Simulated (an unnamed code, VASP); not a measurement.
**SrAlO: VASP beside the unnamed code**

```
CELL_PARAMETERS angstrom
3.39171 0.00000 0.00000
-1.69585 2.93731 0.00000
0.00000 0.00000 10.91843
ATOMIC_POSITIONS crystal
Sr 0.66667 0.33333 0.75679
Sr 0.33333 0.66667 0.25679
Al 0.00000 0.00000 0.49448
Al 0.00000 0.00000 0.99448
O 0.33333 0.66667 0.59336
O 0.66667 0.33333 0.09336
```

Change from the starting cell: species swapped into the LiGeN type (P6_3mc, No. 186).

Alike in both runs: task relaxation of cell and atoms; functional PBE; k mesh 12 × 12 × 4; occupations gaussian, width 0.1 eV; no spin polarisation.

|  | VASP | unnamed code |
| --- | --- | --- |
| version | VASP 6.6.1 | unnamed code |
| potentials or method | VASP PAW PBE potentials, release 64 (Sr_sv, Al, O) | scalar-relativistic, plane waves, PAW |
| plane-wave cutoff (eV) | 600 | 420 |
| valence electrons in the cell | 38 | 38 |

|  | VASP | unnamed code | unnamed code less VASP |
| --- | --- | --- | --- |
| gap on the k mesh at the Fermi level, each at its own relaxed structure (eV) | none | none | - |
| relaxed volume (Å³/atom) | 17.88 | 17.90 | +0.021 |
| relaxed length of the cell vector where the two differ most in proportion (Å) | 11.193 | 11.142 | -0.0505 |

A gap of «none» marks a metal or a gap that the smearing closes.

How long it took:

- unnamed code: 211 s of wall time on 1 thread of an Intel Xeon at 2.7 GHz, started by `dft run input.yaml --threads 1 --pin off --max-ram 2560MiB --backend cpu --events-out ev --progress --plain --runs-dir out`.

Each run was timed once on a shared host, so it is rough. The unnamed code's time covers its whole relaxation, of 10 steps. The unnamed code was a development build.
